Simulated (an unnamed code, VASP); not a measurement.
# One calculation of AlN, two programs

INCAR

```
ALGO = Normal
EDIFF = 1E-6
ENCUT = 520
ISIF = 2
ISMEAR = 0
LASPH = T
LCHARG = F
LREAL = F
LWAVE = F
NBANDS = 26
NELM = 100
PREC = Accurate
SIGMA = 0.05
```

Contents of KPOINTS:

```
k-points
0
Gamma
  8 6 4
```

File POSCAR:

```
AlN
1.0
   -1.6378403119      2.8368226349      0.0000000000
    0.0000000000      0.0000000000      4.1006264518
    4.9135209358      2.8368226349      0.0000000000
Al N
4 4
Direct
    0.5087842203      0.7500000000      0.2453041967
    1.0000000000      0.7500000000      0.6666666667
    0.0000000000      0.2500000000      0.3333333333
    0.5000000000      0.2500000000      0.8333333333
    0.5000000000      0.2500000000      0.1666666667
    1.0000000000      0.2500000000      0.6666666667
    0.0000000000      0.7500000000      0.3333333333
    0.5000000000      0.7500000000      0.8333333333
```

Input for the unnamed code:

```yaml
crystal:
  lattice:
    - [-1.6378403119, 2.8368226349, 0.0]
    - [0.0, 0.0, 4.1006264518]
    - [4.9135209358, 2.8368226349, 0.0]
  atoms:
    - { symbol: Al, position: [0.5087842203, 0.75, 0.2453041967] }
    - { symbol: Al, position: [1.0, 0.75, 0.6666666667] }
    - { symbol: Al, position: [0.0, 0.25, 0.3333333333] }
    - { symbol: Al, position: [0.5, 0.25, 0.8333333333] }
    - { symbol: "N", position: [0.5, 0.25, 0.1666666667] }
    - { symbol: "N", position: [1.0, 0.25, 0.6666666667] }
    - { symbol: "N", position: [0.0, 0.75, 0.3333333333] }
    - { symbol: "N", position: [0.5, 0.75, 0.8333333333] }
basis:
  ecutwfc: 420
kpoints:
  mp_grid: { grid: [8, 6, 4] }
hamiltonian:
  xc: lda
  pseudopotentials: { kind: paw, paw: { folder: soft_1 } }
scf:
  occupations: { method: gaussian, width: 0.05 }
output:
  forces: true
  stress: true
  eigenvalues: true
```

Alike in both runs: task single point; functional LDA; k mesh 8 × 6 × 4; occupations gaussian, width 0.05 eV; no spin polarisation.

|  | VASP | unnamed code |
| --- | --- | --- |
| version | VASP 6.6.1 | unnamed code |
| potentials or method | VASP PAW LDA potentials, release 64 (Al, N), cutoff 520 eV | scalar-relativistic, plane waves, PAW |
| valence electrons in the cell | 32 | 32 |

The unnamed code gave:

```
gap on the k mesh at the Fermi level (eV)                     : 2.76
least direct gap on the mesh (eV)                             : 2.76
pressure (GPa)                                                : 5.9
traceless stress, the component that is largest in VASP (GPa) : 9.65
rms of the force components (eV/Å)                            : 1.491
```

Q: Which values does VASP return?

A: gap on the k mesh at the Fermi level (eV): 2.76; least direct gap on the mesh (eV): 2.76; pressure (GPa): 6.7; traceless stress, the component that is largest in VASP (GPa): 10.01; rms of the force components (eV/Å): 1.509.

LDA's correlation is that of Perdew and Zunger in VASP and of Perdew and Wang (1992) in the unnamed code. Atom by atom the forces differ by 0.023 eV/Å (rms over components).

Cost of the runs:

- unnamed code: 11 s of wall time on 2 threads of an Arm Neoverse N1, started by `dft run input.yaml --threads 2 --pin off --max-ram 4096MiB --backend cpu --events-out ev --progress --plain --runs-dir out`.

Each run was timed once on a shared host, so it is rough. A run may also have computed things that aren't shown. The unnamed code was a development build. These times show the scale of the cost.
